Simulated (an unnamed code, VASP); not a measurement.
# ZrS2: VASP beside the unnamed code

```
CELL_PARAMETERS angstrom
3.61882 0.00000 0.00000
-1.80941 3.13399 0.00000
0.00000 0.00000 22.50000
ATOMIC_POSITIONS crystal
S 0.33333 0.66667 0.33536
S 0.66667 0.33333 0.46610
Zr 0.00000 0.00000 0.40057
```

Alike in both runs: task single point; functional PBE; k mesh 12 × 12 × 1; occupations gaussian, width 0.04 eV; no spin polarisation.

```csv
,VASP,unnamed code
version,VASP 6.6.1,unnamed code
potentials or method,"VASP PAW PBE potentials, release 64 (S, Zr_sv), cutoff 400 eV","scalar-relativistic, plane waves, PAW"
valence electrons in the cell,24,24
```

|  | VASP | unnamed code | unnamed code less VASP |
| --- | --- | --- | --- |
| gap on the k mesh at the Fermi level (eV) | 1.01 | 1.01 | +0.003 |
| least direct gap on the mesh (eV) | 1.68 | 1.67 | -0.005 |
| rms of the force components (eV/Å) | 0.055 | 0.052 | -0.0035 |

Cost of the runs:

|  | VASP | unnamed code |
| --- | --- | --- |
| wall time | not given | 3.3 s |
| run on | 1 core | 2 threads |
| processor | Intel Xeon 6975P-C | Intel Xeon 6975P-C (Granite Rapids) |
| launch command | `mpirun -np 1 vasp_std > vasp.out` | `dft run input.yaml --threads 2 --pin off --max-ram 5120MiB --backend cpu --events-out ev --progress --plain --runs-dir out` |

Each time is that of a single run on a host shared with other jobs, which can slow it. A time includes anything else that the run computed. The unnamed code was a development build. These times show the scale of the cost.
